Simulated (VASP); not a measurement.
# GaNi2O5 (P6/mmm) in VASP: single point with PBE

Aim: the single point of GaNi2O5 with PBE.

Program: VASP 6.6.1. These are calculated values, not measurements. Logs are shortened: lines on timing, memory, paths and dates and some standing lists are left out, and cuts for length are marked.

## Step 1: The cell of the first run

The structure is hexagonal, space group P6/mmm (No. 191). Conventional cell: a = 5.254 Å, b = 5.254 Å, c = 4.585 Å, α = 90.00°, β = 90.00°, γ = 120.00°. Ga (site symmetry 6/mmm) has 2 O at 2.29 Å and 6 Ni at 3.03 Å within 3.1 Å. Within 2.2 Å of Ni (site symmetry -6m2) lie 2 O at 1.67 Å. Within 1.7 Å of O (site symmetry 3m) lie 1 O at 1.24 Å and 1 Ni at 1.67 Å. Within 3.1 Å of O (site symmetry 6/mmm) lie 2 Ga at 2.29 Å and 12 O at 3.10 Å.

The cell was generated, and may not be a known phase.

## Step 2: Single point, PBE, collinear spin, ferromagnetic start

The input, INCAR:

```
PREC     = Accurate       # precision mode
ENCUT    = 600            # plane-wave cutoff, eV
EDIFF    = 1E-6           # SCF threshold, eV
ISMEAR   = 0              # smearing method
SIGMA    = 0.2            # smearing width, eV
LREAL    = False          # projectors in reciprocal space
LASPH    = True           # aspherical terms in the spheres
NELM     = 200            # most SCF steps
ALGO     = Normal         # electronic algorithm
ISIF     = 2              # what is computed and relaxed
LWAVE    = False          # write WAVECAR
LCHARG   = False          # write CHGCAR
ISPIN    = 2              # spin polarisation
MAGMOM   = 0 2 2 0 0 0 0 0 # initial moments
LORBIT   = 11             # projections on sites
LMAXMIX  = 4              # l up to which the mixer works
GGA      = PE             # functional
NBANDS   = 46             # bands
GGA_COMPAT= False
```

The input, KPOINTS:

```
regular mesh
0
Gamma
  4 4 4
```

The input, POSCAR:

```
GaNi2O5
1.0
    5.2541718773      0.0000000033      0.0000000000
   -2.6270859415      4.5502463200      0.0000000000
    0.0000000000      0.0000000000      4.5854779190
Ga Ni O
1 2 5
Direct
    0.0000000000      0.0000000000      0.0000000000
    0.3333333333      0.6666666667      0.0000000000
    0.6666666667      0.3333333333      0.0000000000
    0.3333333333      0.6666666667      0.6349593199
    0.6666666667      0.3333333333      0.6349593199
    0.6666666667      0.3333333333      0.3650406801
    0.3333333333      0.6666666667      0.3650406801
    0.0000000000      0.0000000000      0.5000000000
```

Potentials or basis: VASP PAW PBE potentials, release 64 (Ga_d, Ni, O).

Launch:

```sh
> cat potpaw_PBE.64/Ga_d/POTCAR potpaw_PBE.64/Ni/POTCAR potpaw_PBE.64/O/POTCAR > POTCAR
> mpirun -np 1 vasp_std > vasp.out
```

OUTCAR:

```text
PREC = Accurate
   ENCUT = 600
   EDIFF = 1E-6
   ISMEAR = 0
   LREAL = False
   LASPH = True
   NELM = 200
   ISIF = 2
   ISPIN = 2
   LORBIT = 11
   GGA = PE

 ion  position               nearest neighbor table
   1  0.000  0.000  0.000-   8 2.29   8 2.29
   2  0.333  0.667  0.000-   4 1.67   7 1.67   3 3.03   3 3.03   3 3.03
   3  0.667  0.333  0.000-   5 1.67   6 1.67   2 3.03   2 3.03   2 3.03
   4  0.333  0.667  0.635-   7 1.24   2 1.67
   5  0.667  0.333  0.635-   6 1.24   3 1.67
   6  0.667  0.333  0.365-   5 1.24   3 1.67
   7  0.333  0.667  0.365-   4 1.24   2 1.67
   8  0.000  0.000  0.500-   1 2.29   1 2.29

  LATTYP: Found a hexagonal cell.
 ALAT       =     5.2541718773
 C/A-ratio  =     0.8727308558

  Lattice vectors:

 A1 = (   5.2541718773,   0.0000000033,   0.0000000000)
 A2 = (  -2.6270859415,   4.5502463200,   0.0000000000)
 A3 = (   0.0000000000,   0.0000000000,   4.5854779190)

Analysis of symmetry for initial positions (statically):
=====================================================================
 Subroutine PRICEL returns:
 Original cell was already a primitive cell.

 Routine SETGRP: Setting up the symmetry group for a
 hexagonal supercell.

 Subroutine GETGRP returns: Found 24 space group operations
 (whereof 24 operations were pure point group operations)
 out of a pool of 24 trial point group operations.

The static configuration has the point symmetry D_6h.

Analysis of symmetry for dynamics (positions and initial velocities):
=====================================================================
 Subroutine PRICEL returns:
 Original cell was already a primitive cell.

 Routine SETGRP: Setting up the symmetry group for a
 hexagonal supercell.

 Subroutine GETGRP returns: Found 24 space group operations
 (whereof 24 operations were pure point group operations)
 out of a pool of 24 trial point group operations.

The dynamic configuration has the point symmetry D_6h.

Analysis of structural, dynamic, and magnetic symmetry:
=====================================================================
 Subroutine PRICEL returns:
 Original cell was already a primitive cell.

 Routine SETGRP: Setting up the symmetry group for a
 hexagonal supercell.

 Subroutine GETGRP returns: Found 24 space group operations
 (whereof 24 operations were pure point group operations)
 out of a pool of 24 trial point group operations.

The overall configuration has the point symmetry D_6h.

 Subroutine INISYM returns: Found 24 space group operations
 (whereof 24 operations are pure point group operations),
 and found     1 'primitive' translations

----------------------------------------------------------------------------------------

                                     Primitive cell

  volume of cell :     109.6286

  direct lattice vectors                    reciprocal lattice vectors
     5.254171877  0.000000003  0.000000000     0.190324950  0.109884161  0.000000000
    -2.627085941  4.550246320  0.000000000    -0.000000000  0.219768322  0.000000000
     0.000000000  0.000000000  4.585477919     0.000000000  0.000000000  0.218079777

  length of vectors
     5.254171877  5.254171877  4.585477919     0.219768322  0.219768322  0.218079777

  position of ions in fractional coordinates (direct lattice)
     0.000000000  0.000000000  0.000000000
     0.333333333  0.666666667  0.000000000
     0.666666667  0.333333333  0.000000000
     0.333333333  0.666666667  0.634959320
     0.666666667  0.333333333  0.634959320
     0.666666667  0.333333333  0.365040680
     0.333333333  0.666666667  0.365040680
     0.000000000  0.000000000  0.500000000

  ion indices of the primitive-cell ions
   primitive index   ion index
                 1           1
                 2           2
                 3           3
                 4           4
                 5           5
                 6           6
                 7           7
                 8           8

[... 39 lines left out ...]
  0.250000  0.250000  0.500000      6.000000
   k-points           NKPTS =     12   k-points in BZ     NKDIM =     12   number of bands    NBANDS=     46
   number of dos      NEDOS =    301   number of ions     NIONS =      8
   total plane-waves  NPLWV =  70560
   dimension x,y,z NGX =    42 NGY =   42 NGZ =   40
   dimension x,y,z NGXF=    84 NGYF=   84 NGZF=   80
   ions per type =               1   2   5
   NGX,Y,Z   is equivalent  to a cutoff of  13.29, 13.29, 14.50 a.u.
   NGXF,Y,Z  is equivalent  to a cutoff of  26.58, 26.58, 29.00 a.u.
 SYSTEM =  unknown system
   PREC   = accura    normal or accurate (medium, high low for compatibility)
   ISTART =      0    job   : 0-new  1-cont  2-samecut
   ICHARG =      2    charge: 1-file 2-atom 10-const
   ISPIN  =      2    spin polarized calculation?
   LNONCOLLINEAR =      F non collinear calculations
   LSORBIT =      F    spin-orbit coupling
   LASPH  =      T    aspherical Exc in radial PAW
   ENCUT  =  600.0 eV  44.10 Ry    6.64 a.u.  10.49 10.49  9.16*2*pi/ulx,y,z
   NELM   =    200;   NELMIN=  2; NELMDL= -5     # of ELM steps
   EDIFF  = 0.1E-05   stopping-criterion for ELM
   LREAL  =      F    real-space projection
   EDIFFG = 0.1E-04   stopping-criterion for IOM
   NSW    =      0    number of steps for IOM
   IBRION =     -1    ionic relax: 0-MD 1-quasi-New 2-CG
   NFREE  =      0    steps in history (QN), initial steepest desc. (CG)
   ISIF   =      2    stress and relaxation
   ISYM   =      2    0-nonsym 1-usesym 2-fastsym
   POTIM  = 0.5000    time-step for ionic-motion
   TEBEG  =    0.0;   TEEND  =   0.0 temperature during run
   PSTRESS=    0.0 pullay stress
   NELECT =      63.0000    total number of electrons
   NUPDOWN=      -1.0000    fix difference up-down
   EMIN   =  10.00;   EMAX   =-10.00  energy-range for DOS
   EFERMI =   0.00;   METHOD = LEGACY
   ISMEAR =     0;   SIGMA  =   0.20  broadening in eV -4-tet -1-fermi 0-gaus
   EFERMI_NEDOS =   21; number of points for ismear=-14 and -15
   IALGO  =     38    algorithm
   IMIX   =      4    mixing-type and parameters
     AMIX     =   0.40;   BMIX     =  1.00
     AMIX_MAG =   1.60;   BMIX_MAG =  1.00
  volume/ion in A,a.u.               =      13.70        92.48
  Fermi-wavevector in a.u.,A,eV,Ry     =   1.361070  2.572049 25.204945  1.852511
  Thomas-Fermi vector in A             =   2.487678
   LORBIT       =     11    0 simple, 1 ext, 2 COOP (PROOUT), +10 PAW based schemes
   GGA     = PE    functional components
   LHFCALC =     F    Hartree Fock is set to
   AEXX    =    0.0000 exact exchange contribution
   IVDW    =     0    specifies the selected vdW correction
   LEPSILON=     F    determine dielectric tensor
   LRPA    =     F    only Hartree local field effects (RPA)
 spin polarized calculation
 Gauss-broadening in eV      SIGMA  =   0.20
  energy-cutoff  :      600.00
  volume of cell :      109.63
 maximum number of plane-waves:      3678
 NGX is ok and might be reduce to    42

 number of electron      63.0000035 magnetization       1.1266225

 Free energy of the ion-electron system (eV)
  ---------------------------------------------------
  ext. energy  EPLUGINS =         0.00000000
  ---------------------------------------------------
  free energy    TOTEN  =       -35.98241051 eV

  energy without entropy =      -35.81365627  energy(sigma->0) =      -35.89803339

 E-fermi :   2.5396     XC(G=0):  -9.9527

 val. band max:        2.5345195965   @ k =   0.2500   0.2500   0.2500
 cond. band min:       2.6098388747   @ k =   0.2500   0.2500   0.2500
 fundamental gap:      0.0753192782
 Fermi energy:         2.5395737144

 spin component 1

 k-point     1 :       0.0000    0.0000    0.0000
  band No.  band energies     occupation
      1     -24.4351      1.00000
      2     -24.2648      1.00000
      3     -13.9061      1.00000
      4     -13.6279      1.00000
      5     -12.9537      1.00000
      6     -11.7513      1.00000
[... 541 lines left out ...]
     42      12.4240      0.00000
     43      12.7668      0.00000
 Fermi energy:         2.5395737144

 spin component 2

 k-point     1 :       0.0000    0.0000    0.0000
  band No.  band energies     occupation
      1     -24.2350      1.00000
      2     -24.0628      1.00000
      3     -13.6618      1.00000
      4     -13.3782      1.00000
      5     -13.0174      1.00000
      6     -11.7478      1.00000
[... 541 lines left out ...]
     42      12.4699      0.00000
     43      12.8630      0.00000
 [bands above 43 left out]

------------------------ aborting loop because EDIFF is reached ----------------------------------------

  FORCE on cell =-STRESS in cart. coord.  units (eV):
  Direction    XX          YY          ZZ          XY          YZ          ZX
  --------------------------------------------------------------------------------------
  -------------------------------------------------------------------------------------
  Total        0.5386423      0.5386423      1.3801044      0.0000000     -0.0000000      0.0000000
  in kB        7.8720397      7.8720397     20.1696673      0.0000000     -0.0000000      0.0000000
  external PRESSURE =      11.9712489 kB  Pullay stress =       0.0000000 kB

 VOLUME and BASIS-vectors are now :
 -----------------------------------------------------------------------------
  energy-cutoff  :      600.00
  volume of cell :      109.63
      direct lattice vectors                 reciprocal lattice vectors
     5.254171877  0.000000003  0.000000000     0.190324950  0.109884161  0.000000000
    -2.627085941  4.550246320  0.000000000    -0.000000000  0.219768322  0.000000000
     0.000000000  0.000000000  4.585477919     0.000000000  0.000000000  0.218079777

 POSITION                                       TOTAL-FORCE (eV/Angst)
 -----------------------------------------------------------------------------------
      0.00000      0.00000      0.00000         0.000000     -0.000000      0.000000
     -0.00000      3.03350      0.00000         0.000000      0.000000      0.000000
      2.62709      1.51675      0.00000         0.000000     -0.000000     -0.000000
     -0.00000      3.03350      2.91159         0.000000     -0.000000      0.751183
      2.62709      1.51675      2.91159        -0.000000      0.000000      0.751183
      2.62709      1.51675      1.67389        -0.000000     -0.000000     -0.751183
     -0.00000      3.03350      1.67389         0.000000     -0.000000     -0.751183
      0.00000      0.00000      2.29274         0.000000     -0.000000      0.000000
 -----------------------------------------------------------------------------------
    total drift:                               -0.000000      0.000000      0.000000

  FREE ENERGIE OF THE ION-ELECTRON SYSTEM (eV)
  ---------------------------------------------------
  free  energy   TOTEN  =       -35.9824105134 eV

  energy  without entropy=      -35.8136562671  energy(sigma->0) =      -35.89803339

 total charge

# of ion       s       p       d       tot
------------------------------------------
    1        0.989   0.347   9.961  11.297
    2        0.427   0.530   8.479   9.436
    3        0.427   0.530   8.479   9.436
    4        1.562   3.468   0.000   5.030
    5        1.562   3.468   0.000   5.030
    6        1.562   3.468   0.000   5.030
    7        1.562   3.468   0.000   5.030
    8        1.581   3.196   0.000   4.778
--------------------------------------------------
tot          9.672  18.474  26.920  55.066

 magnetization (x)

# of ion       s       p       d       tot
------------------------------------------
    1        0.016  -0.002  -0.001   0.013
    2       -0.005  -0.000   0.302   0.298
    3       -0.005  -0.000   0.302   0.298
    4        0.003   0.125   0.000   0.128
    5        0.003   0.125   0.000   0.128
    6        0.003   0.125   0.000   0.128
    7        0.003   0.125   0.000   0.128
    8        0.000  -0.042   0.000  -0.042
--------------------------------------------------
tot          0.019   0.453   0.604   1.076
```

Run time: 7 min. Hardware: 1 thread of Oxide Virtual Turin-like, shared host; peak memory 0.34 GiB.

What came out:

```yaml
Free_energy: -35.9824 eV
Pressure: 1.2 GPa
Largest_force: 0.751 eV/Å
Net_moment: 1.13 μB per cell
Site_moments: Ga +0.01; Ni +0.30; O +0.13, -0.04 (each value once) μB
Valence_electrons_inside_the_program's_atomic_spheres: Ga 11.30; Ni 9.44; O 5.03, 4.78 (each value once)
```

Forces on the atoms (eV/Å):
```
Ga   0.000  0.000  0.000
Ni   0.000  0.000  0.000
Ni   0.000  0.000  0.000
O    0.000  0.000  0.751
O    0.000  0.000  0.751
O    0.000  0.000 -0.751
O    0.000  0.000 -0.751
O    0.000  0.000  0.000
```

Caveat: the standard files for N, O and F lose accuracy on very short bonds; semilocal functionals often make such compounds metallic where correlation or magnetic order opens a gap, which also shifts bond lengths. With open d or f shells a metallic result of PBE can be an artefact of self-interaction; +U or a hybrid may open a gap.
